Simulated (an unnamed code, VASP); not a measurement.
**Two plane-wave programs on SnO**

```
Sn O
1.0
     3.79265    0.00000    0.00000
     0.00000    3.79265    0.00000
     0.00000    0.00000    4.75821
Sn O
2 2
Direct
  0.50000 0.00000 0.24103
  0.00000 0.50000 0.75897
  0.00000 0.00000 0.00000
  0.50000 0.50000 0.00000
```

Alike in both runs: task single point; functional r2SCAN; k mesh 6 × 6 × 6; occupations fermi-dirac, width 0.02 eV; no spin polarisation.

```csv
,VASP,unnamed code
version,VASP 6.6.1,unnamed code
potentials or method,"VASP PAW PBE potentials, release 64 (Sn_d, O)","plane waves, PAW"
plane-wave cutoff (eV),520,500
valence electrons in the cell,40,40
```

|  | VASP | unnamed code | unnamed code less VASP |
| --- | --- | --- | --- |
| pressure (GPa) | 1.8 | 1.2 | -0.61 |
| rms of the force components (eV/Å) | 0.049 | 0.011 | -0.0381 |

VASP's potentials were made for PBE, not for r2SCAN. Atom by atom the forces differ by 0.059 eV/Å (rms over components).

Run times:

|  | VASP | unnamed code |
| --- | --- | --- |
| wall time | not given | 1.5 s |
| run on | 1 core | 4 threads |
| processor | Intel Xeon 8259CL | AMD EPYC 9R45 (Zen 5) |
| launch command | `mpirun -np 1 vasp_std > vasp.out` | `dft run input.yaml --threads 4 --pin off --max-ram 9216MiB --backend cpu --events-out ev --progress --plain --runs-dir out` |

Each time is that of a single run on a shared host, so it is rough. A time includes anything else that the run computed. The unnamed code was a development build. These times show the scale of the cost.
